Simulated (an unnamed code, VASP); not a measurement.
One calculation of Mo18S35, two programs

```xyz
53
Lattice="9.3670 0.0000 0.0000 -4.6835 8.1120 0.0000 0.0000 0.0000 12.0827" Properties=species:S:1:pos:R:3 pbc="T T T"
Mo    1.5473    0.9302    3.0226
Mo    0.0182    1.7950    9.0589
Mo    0.0319    3.6315    2.9952
Mo   -1.5425    4.4985    9.0611
Mo   -1.5555    6.3089    3.0232
Mo   -3.1045    7.2024    9.0569
Mo    4.6743    0.9085    3.0525
Mo    3.1395    1.7947    9.0594
Mo    3.0629    3.6434    3.0052
Mo    1.5790    4.4988    9.0667
Mo    1.5570    6.2733    2.9938
Mo    0.0179    7.2023    9.0599
Mo    7.7959    0.9099    3.0552
Mo    6.2622    1.7947    9.0560
Mo    6.2366    3.6145    3.0526
Mo    4.7009    4.4982    9.0582
Mo    4.6549    6.3116    3.0224
Mo    3.1396    7.2015    9.0595
S     1.5740    0.8990    7.4780
S     0.0368    1.8714    4.6034
S     1.5737    0.8944   10.6387
S    -0.0278    1.8244    1.4508
S     0.0163    3.6046    7.4833
S    -1.4976    4.5169    4.6014
S     0.0111    3.5986   10.6425
S    -1.5571    4.4955    1.4502
S    -1.5473    6.3030    7.4797
S    -3.1279    7.2168    4.5896
S    -1.5506    6.3054   10.6394
S    -3.1313    7.2198    1.4564
S     4.6940    0.8957    7.4788
S     3.0786    1.8590    4.5979
S     4.6966    0.8972   10.6384
S     3.1332    1.8305    1.4558
S     3.1301    3.6033    7.4818
S     3.1371    3.5991   10.6416
S     1.5571    4.5123    1.4107
S     1.5723    6.2990    7.4834
S     0.0249    7.1549    4.6012
S     1.5728    6.3071   10.6424
S     0.0143    7.2186    1.4506
S     7.8197    0.8955    7.4777
S     6.2386    1.8089    4.6319
S     7.8161    0.8970   10.6370
S     6.2373    1.8101    1.4878
S     6.2580    3.6025    7.4785
S     4.6162    4.5213    4.5988
S     6.2563    3.5985   10.6385
S     4.6682    4.4888    1.4569
S     4.6938    6.3037    7.4783
S     3.0830    7.1466    4.6023
S     4.6966    6.3044   10.6386
S     3.0933    7.2294    1.4492
```

Alike in both runs: task single point; functional PBE; k mesh 1 × 1 × 1; occupations fermi-dirac, width 0.01 eV; no spin polarisation.

|  | VASP | unnamed code |
| --- | --- | --- |
| version | VASP 6.6.1 | unnamed code |
| potentials or method | VASP PAW PBE potentials, release 64 (Mo_sv, S) | plane-wave PAW DFT |
| plane-wave cutoff (eV) | 400 | 420 |
| valence electrons in the cell | 462 | 462 |

|  | VASP | unnamed code | unnamed code less VASP |
| --- | --- | --- | --- |
| rms of the force components (eV/Å) | 0.185 | 0.181 | -0.0042 |

The k mesh is coarse, so the values compare programs but aren't converged.

Cost of the runs:

|  | VASP | unnamed code |
| --- | --- | --- |
| wall time | not given | 12 s |
| run on | 1 core | 2 threads |
| processor | AMD EPYC 7R13 (Zen 3) | AMD EPYC 7R13 (Zen 3) |
| GPUs | none | 1 NVIDIA H100 GPU |
| launch command | `mpirun -np 1 vasp_gam > vasp.out` | not recorded |

Each run was timed once on a shared host, so it is rough. A time includes anything else that the run computed. The unnamed code was a development build. These times show the scale of the cost.
